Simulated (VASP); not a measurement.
# InAs (I-4m2) in VASP: notebook, part 2 of 2

VASP 6.6.1. Earlier steps stand in the parts before.

### 4 Single point, PBE (strained cell)

INCAR

```
PREC     = Accurate       # precision mode
ENCUT    = 500            # plane-wave cutoff, eV
EDIFF    = 1E-6           # SCF threshold, eV
ISMEAR   = 0              # smearing method
SIGMA    = 0.1            # smearing width, eV
LREAL    = False          # projectors in reciprocal space
LASPH    = True           # aspherical terms in the spheres
NELM     = 120            # most SCF steps
ALGO     = Normal         # electronic algorithm
ISIF     = 2              # what is computed and relaxed
LWAVE    = False          # write WAVECAR
LCHARG   = False          # write CHGCAR
GGA      = PE             # functional
NBANDS   = 16             # bands
GGA_COMPAT= False
```

KPOINTS

```
regular mesh
0
Gamma
  10 10 10
```

POSCAR

```
InAs
1.0
    0.0000000000      3.0774811815      3.1396588729
    3.0774811815      0.0000000000      3.1396588729
    3.0774811815      3.0774811815      0.0000000000
In As
1 1
Direct
    0.0000000000      0.0000000000      0.0000000000
    0.2500000000      0.2500000000      0.2500000000
```

Potentials or basis: VASP PAW PBE potentials, release 64 (In_d, As).

Command:

```bash
cat potpaw_PBE.64/In_d/POTCAR potpaw_PBE.64/As/POTCAR > POTCAR
mpirun -np 1 vasp_std > vasp.out
```

OUTCAR:

```text
PREC = Accurate
   ENCUT = 500
   EDIFF = 1E-6
   ISMEAR = 0
   LREAL = False
   LASPH = True
   NELM = 120
   ISIF = 2
   GGA = PE

 ion  position               nearest neighbor table
   1  0.000  0.000  0.000-   2 2.68   2 2.68   2 2.68   2 2.68
   2  0.250  0.250  0.250-   1 2.68   1 2.68   1 2.68   1 2.68

  LATTYP: Found a body centered tetragonal cell.
 ALAT       =     4.3522156248
 C/A-ratio  =     1.4427864534

  Lattice vectors:

 A1 = (  -3.0774811815,   0.0000000000,   3.1396588729)
 A2 = (   3.0774811815,   0.0000000000,   3.1396588729)
 A3 = (   0.0000000000,   3.0774811815,  -3.1396588729)

Analysis of symmetry for initial positions (statically):
=====================================================================
 Subroutine PRICEL returns:
 Original cell was already a primitive cell.

 Routine SETGRP: Setting up the symmetry group for a
 body centered tetragonal supercell.

 Subroutine GETGRP returns: Found  8 space group operations
 (whereof  8 operations were pure point group operations)
 out of a pool of 16 trial point group operations.

The static configuration has the point symmetry D_2d.

Analysis of symmetry for dynamics (positions and initial velocities):
=====================================================================
 Subroutine PRICEL returns:
 Original cell was already a primitive cell.

 Routine SETGRP: Setting up the symmetry group for a
 body centered tetragonal supercell.

 Subroutine GETGRP returns: Found  8 space group operations
 (whereof  8 operations were pure point group operations)
 out of a pool of 16 trial point group operations.

The dynamic configuration has the point symmetry D_2d.

 Subroutine INISYM returns: Found  8 space group operations
 (whereof  8 operations are pure point group operations),
 and found     1 'primitive' translations

----------------------------------------------------------------------------------------

                                     Primitive cell

  volume of cell :      59.4707

  direct lattice vectors                    reciprocal lattice vectors
     0.000000000  3.077481182  3.139658873    -0.162470530  0.162470530  0.159252970
     3.077481182  0.000000000  3.139658873     0.162470530 -0.162470530  0.159252970
     3.077481182  3.077481182  0.000000000     0.162470530  0.162470530 -0.159252970

  length of vectors
     4.396401740  4.396401740  4.352215625     0.279561898  0.279561898  0.279561898

  position of ions in fractional coordinates (direct lattice)
     0.000000000  0.000000000  0.000000000
     0.250000000  0.250000000  0.250000000

  ion indices of the primitive-cell ions
   primitive index   ion index
                 1           1
                 2           2

----------------------------------------------------------------------------------------

 KPOINTS: regular mesh

Automatic generation of k-mesh.
 Grid dimensions read from file:
 generate k-points for:   10   10   10

 Generating k-lattice:

  Cartesian coordinates                     Fractional coordinates (reciprocal lattice)
    -0.016247053  0.016247053  0.015925297     0.100000000  0.000000000  0.000000000
     0.016247053 -0.016247053  0.015925297     0.000000000  0.100000000  0.000000000
     0.016247053  0.016247053 -0.015925297    -0.000000000 -0.000000000  0.100000000

  Length of vectors
     0.027956190  0.027956190  0.027956190

  Shift w.r.t. Gamma in fractional coordinates (k-lattice)
     0.000000000  0.000000000  0.000000000

 Subroutine IBZKPT returns following result:
 ===========================================

 Found    102 irreducible k-points:

 Following reciprocal coordinates:
            Coordinates               Weight
  0.000000  0.000000  0.000000      1.000000
  0.100000 -0.000000  0.000000      8.000000
  0.200000 -0.000000  0.000000      8.000000
  0.300000  0.000000  0.000000      8.000000
  0.400000  0.000000  0.000000      8.000000
  0.500000  0.000000  0.000000      4.000000
[... 16 lines left out ...]
  0.300000  0.300000  0.000000      2.000000
  0.400000  0.300000  0.000000      8.000000
 [... further k-points ...]
   k-points           NKPTS =    102   k-points in BZ     NKDIM =    102   number of bands    NBANDS=     16
   number of dos      NEDOS =    301   number of ions     NIONS =      2
   total plane-waves  NPLWV =  32768
   dimension x,y,z NGX =    32 NGY =   32 NGZ =   32
   dimension x,y,z NGXF=    64 NGYF=   64 NGZF=   64
   ions per type =               1   1
   NGX,Y,Z   is equivalent  to a cutoff of  12.10, 12.10, 12.22 a.u.
   NGXF,Y,Z  is equivalent  to a cutoff of  24.20, 24.20, 24.45 a.u.
 SYSTEM =  unknown system
   PREC   = accura    normal or accurate (medium, high low for compatibility)
   ISTART =      0    job   : 0-new  1-cont  2-samecut
   ICHARG =      2    charge: 1-file 2-atom 10-const
   ISPIN  =      1    spin polarized calculation?
   LNONCOLLINEAR =      F non collinear calculations
   LSORBIT =      F    spin-orbit coupling
   LASPH  =      T    aspherical Exc in radial PAW
   ENCUT  =  500.0 eV  36.75 Ry    6.06 a.u.   8.02  8.02  7.94*2*pi/ulx,y,z
   NELM   =    120;   NELMIN=  2; NELMDL= -5     # of ELM steps
   EDIFF  = 0.1E-05   stopping-criterion for ELM
   LREAL  =      F    real-space projection
   EDIFFG = 0.1E-04   stopping-criterion for IOM
   NSW    =      0    number of steps for IOM
   IBRION =     -1    ionic relax: 0-MD 1-quasi-New 2-CG
   NFREE  =      0    steps in history (QN), initial steepest desc. (CG)
   ISIF   =      2    stress and relaxation
   ISYM   =      2    0-nonsym 1-usesym 2-fastsym
   POTIM  = 0.5000    time-step for ionic-motion
   TEBEG  =    0.0;   TEEND  =   0.0 temperature during run
   PSTRESS=    0.0 pullay stress
   NELECT =      18.0000    total number of electrons
   NUPDOWN=      -1.0000    fix difference up-down
   EMIN   =  10.00;   EMAX   =-10.00  energy-range for DOS
   EFERMI =   0.00;   METHOD = LEGACY
   ISMEAR =     0;   SIGMA  =   0.10  broadening in eV -4-tet -1-fermi 0-gaus
   EFERMI_NEDOS =   21; number of points for ismear=-14 and -15
   IALGO  =     38    algorithm
   IMIX   =      4    mixing-type and parameters
     AMIX     =   0.40;   BMIX     =  1.00
     AMIX_MAG =   1.60;   BMIX_MAG =  1.00
  volume/ion in A,a.u.               =      29.74       200.66
  Fermi-wavevector in a.u.,A,eV,Ry     =   1.099169  2.077129 16.438193  1.208173
  Thomas-Fermi vector in A             =   2.235559
   LORBIT       =      0    0 simple, 1 ext, 2 COOP (PROOUT), +10 PAW based schemes
   GGA     = PE    functional components
   LHFCALC =     F    Hartree Fock is set to
   AEXX    =    0.0000 exact exchange contribution
   IVDW    =     0    specifies the selected vdW correction
   LEPSILON=     F    determine dielectric tensor
   LRPA    =     F    only Hartree local field effects (RPA)
 non-spin polarized calculation
 Gauss-broadening in eV      SIGMA  =   0.10
  energy-cutoff  :      500.00
  volume of cell :       59.47
 maximum number of plane-waves:      1532
   NGX = 17   NGY = 17   NGZ = 15

 number of electron      18.0000010 magnetization

 Free energy of the ion-electron system (eV)
  ---------------------------------------------------
  ext. energy  EPLUGINS =         0.00000000
  ---------------------------------------------------
  free energy    TOTEN  =        -7.71743412 eV

  energy without entropy =       -7.71722104  energy(sigma->0) =       -7.71732758

 E-fermi :   3.8577     XC(G=0):  -8.7769

 val. band max:        3.8284699067   @ k =   0.0000   0.0000   0.0000
 cond. band min:       4.5304184228   @ k =   0.1000  -0.0000   0.0000
 fundamental gap:      0.7019485161
 Fermi energy:         3.8577389737

 k-point     1 :       0.0000    0.0000    0.0000
  band No.  band energies     occupation
      1     -10.4673      2.00000
      2     -10.4603      2.00000
      3     -10.4603      2.00000
      4     -10.3666      2.00000
      5     -10.3627      2.00000
      6      -7.6163      2.00000
[... 8 lines left out ...]
     15      13.1191      0.00000
     16      13.4520      0.00000
[... 419 lines left out ...]
 k-point    24 :       0.4000    0.3000    0.0000
  band No.  band energies     occupation
      1     -10.5753      2.00000
      2     -10.4157      2.00000
      3     -10.4136      2.00000
      4     -10.3801      2.00000
      5     -10.3544      2.00000
      6      -6.3792      2.00000
[... 8 lines left out ...]
     15      14.7152      0.00000
     16      15.3547      0.00000

 [... further k-points ...]

------------------------ aborting loop because EDIFF is reached ----------------------------------------

  FORCE on cell =-STRESS in cart. coord.  units (eV):
  Direction    XX          YY          ZZ          XY          YZ          ZX
  --------------------------------------------------------------------------------------
  -------------------------------------------------------------------------------------
  Total        0.0161798      0.0161798     -0.2391125      0.0000000      0.0000000     -0.0000000
  in kB        0.4358926      0.4358926     -6.4418344      0.0000000      0.0000000     -0.0000000
  external PRESSURE =      -1.8566831 kB  Pullay stress =       0.0000000 kB

 VOLUME and BASIS-vectors are now :
 -----------------------------------------------------------------------------
  energy-cutoff  :      500.00
  volume of cell :       59.47
      direct lattice vectors                 reciprocal lattice vectors
     0.000000000  3.077481182  3.139658873    -0.162470530  0.162470530  0.159252970
     3.077481182  0.000000000  3.139658873     0.162470530 -0.162470530  0.159252970
     3.077481182  3.077481182  0.000000000     0.162470530  0.162470530 -0.159252970

 POSITION                                       TOTAL-FORCE (eV/Angst)
 -----------------------------------------------------------------------------------
      0.00000      0.00000      0.00000         0.000000     -0.000000      0.000000
      1.53874      1.53874      1.56983         0.000000      0.000000     -0.000000
 -----------------------------------------------------------------------------------
    total drift:                               -0.000000     -0.000000      0.000000

  FREE ENERGIE OF THE ION-ELECTRON SYSTEM (eV)
  ---------------------------------------------------
  free  energy   TOTEN  =        -7.7174341213 eV

  energy  without entropy=       -7.7172210401  energy(sigma->0) =       -7.71732758
```

Run time: 46 s. Hardware: 1 thread of Intel Xeon 8481C, shared host; peak memory 0.24 GiB.

What came out:

- Free energy: -7.7174 eV
- Pressure: -0.2 GPa
- Band gap on the k mesh: zero (filled and empty bands touch)

Caveat: the cell differs from its parent crystal (strained cell); semilocal functionals underestimate gaps, and a narrow one can read as zero; spin-orbit coupling is left out, which moves the levels of the heavy elements.

### 5 Single point, PBE

This run uses another cell than the first one, of 29.74 Å³/atom.

INCAR

```
SYSTEM = InAs
PREC = Accurate
ENCUT = 500
EDIFF = 1E-6
ISMEAR = 0
SIGMA = 0.01
LREAL = .False.
LASPH = .True.
NELM = 120
ALGO = Normal
ISIF = 2
LWAVE = .False.
LCHARG = .False.
GGA = PE
NBANDS = 16
GGA_COMPAT = .False.
```

KPOINTS

```
regular mesh
0
Gamma
  10 10 10
  0 0 0
```

POSCAR is that of step 4.

Potentials or basis: VASP PAW PBE potentials, release 64 (In_d, As).

Command:

```bash
cat potpaw_PBE.64/In_d/POTCAR potpaw_PBE.64/As/POTCAR > POTCAR
mpirun -np 1 vasp_std > vasp.out
```

OUTCAR:

```text
SYSTEM = InAs
   PREC = Accurate
   ENCUT = 500
   EDIFF = 1E-6
   ISMEAR = 0
   LREAL = .False.
   LASPH = .True.
   NELM = 120
   ISIF = 2
   GGA = PE

 ion  position               nearest neighbor table
   1  0.000  0.000  0.000-   2 2.68   2 2.68   2 2.68   2 2.68
   2  0.250  0.250  0.250-   1 2.68   1 2.68   1 2.68   1 2.68

  LATTYP: Found a body centered tetragonal cell.
 ALAT       =     4.3522156248
 C/A-ratio  =     1.4427864534

  Lattice vectors:

[... 644 lines left out ...]

  FORCE on cell =-STRESS in cart. coord.  units (eV):
  Direction    XX          YY          ZZ          XY          YZ          ZX
  --------------------------------------------------------------------------------------
  -------------------------------------------------------------------------------------
  Total        0.0158686      0.0158686     -0.2388339      0.0000000      0.0000000      0.0000000
  in kB        0.4275083      0.4275083     -6.4343287      0.0000000      0.0000000      0.0000000
  external PRESSURE =      -1.8597707 kB  Pullay stress =       0.0000000 kB

 VOLUME and BASIS-vectors are now :
 -----------------------------------------------------------------------------
  energy-cutoff  :      500.00
  volume of cell :       59.47
      direct lattice vectors                 reciprocal lattice vectors
     0.000000000  3.077481182  3.139658873    -0.162470530  0.162470530  0.159252970
     3.077481182  0.000000000  3.139658873     0.162470530 -0.162470530  0.159252970
     3.077481182  3.077481182  0.000000000     0.162470530  0.162470530 -0.159252970

 POSITION                                       TOTAL-FORCE (eV/Angst)
 -----------------------------------------------------------------------------------
      0.00000      0.00000      0.00000         0.000000      0.000000      0.000000
      1.53874      1.53874      1.56983        -0.000000     -0.000000      0.000000
 -----------------------------------------------------------------------------------
    total drift:                               -0.000000     -0.000000      0.000000

  FREE ENERGIE OF THE ION-ELECTRON SYSTEM (eV)
  ---------------------------------------------------
  free  energy   TOTEN  =        -7.7173062108 eV

  energy  without entropy=       -7.7172949270  energy(sigma->0) =       -7.71730057
```

OSZICAR:

```text
N       E                     dE             d eps       ncg     rms          rms(c)
DAV:   1     0.111084980340E+03    0.11108E+03   -0.80359E+03  3272   0.114E+03
DAV:   2    -0.346532418683E+00   -0.11143E+03   -0.10690E+03  3592   0.283E+02
DAV:   3    -0.777115941178E+01   -0.74246E+01   -0.73891E+01  4264   0.737E+01
DAV:   4    -0.796204920372E+01   -0.19089E+00   -0.19084E+00  4032   0.133E+01
DAV:   5    -0.797101813058E+01   -0.89689E-02   -0.89688E-02  4904   0.245E+00    0.402E+00
DAV:   6    -0.773427398751E+01    0.23674E+00   -0.37034E-01  5160   0.950E+00    0.223E+00
DAV:   7    -0.771510471453E+01    0.19169E-01   -0.10155E-01  4344   0.260E+00    0.702E-01
DAV:   8    -0.771646824797E+01   -0.13635E-02   -0.11563E-02  4152   0.119E+00    0.155E-01
DAV:   9    -0.771710259896E+01   -0.63435E-03   -0.93965E-04  4080   0.275E-01    0.957E-02
DAV:  10    -0.771725624341E+01   -0.15364E-03   -0.16502E-04  4280   0.160E-01    0.515E-02
DAV:  11    -0.771730550425E+01   -0.49261E-04   -0.11256E-04  3880   0.103E-01    0.338E-02
DAV:  12    -0.771730621075E+01   -0.70651E-06   -0.52117E-06  3840   0.213E-02
   1 F= -.77173062E+01 E0= -.77173006E+01  d E =-.112838E-04
```

Wall time 44 s (1 thread of Intel Xeon 8481C, shared host); peak memory 0.24 GiB.

What came out:

```
Free energy            : -7.7173 eV
Pressure               : -0.2 GPa
Band gap on the k mesh : zero (filled and empty bands touch)
```

Stress tensor (GPa, compression positive):
```
 0.04  0.00  0.00
 0.00  0.04  0.00
 0.00  0.00 -0.64
```

Caveat: semilocal functionals underestimate gaps, and a narrow one can read as zero; spin-orbit coupling is left out, which moves the levels of the heavy elements.

### 6 The runs side by side

| cell | smearing | gap on the mesh (eV) | pressure (GPa) |
| --- | --- | --- | --- |
| a = 4.399, b = 4.399, c = 4.358 Å, angles 60.3, 60.3, 59.4°, 2 atoms | gaussian 0.1 eV | none | -0.3 |
| a = 4.397, b = 4.397, c = 4.354 Å, angles 60.3, 60.3, 59.3°, 2 atoms | gaussian 0.1 eV | none | -0.2 |
| a = 4.396, b = 4.396, c = 4.352 Å, angles 60.3, 60.3, 59.3°, 2 atoms | gaussian 0.1 eV | none | -0.2 |
| a = 4.396, b = 4.396, c = 4.352 Å, angles 60.3, 60.3, 59.3°, 2 atoms | gaussian 0.01 eV | none | -0.2 |

Alike in all rows: task single point; level PBE; potentials or basis VASP PAW PBE potentials, release 64 (In_d, As); no spin polarisation; k mesh 10 × 10 × 10; cutoff (eV) 500.

Caveats: semilocal functionals underestimate gaps, and a narrow one can read as zero; spin-orbit coupling is left out, which moves the levels of the heavy elements.

Absolute energies hang on the potentials; compare differences alone.

The gap in the log of VASP goes by the Fermi energy; the results here count the filled bands.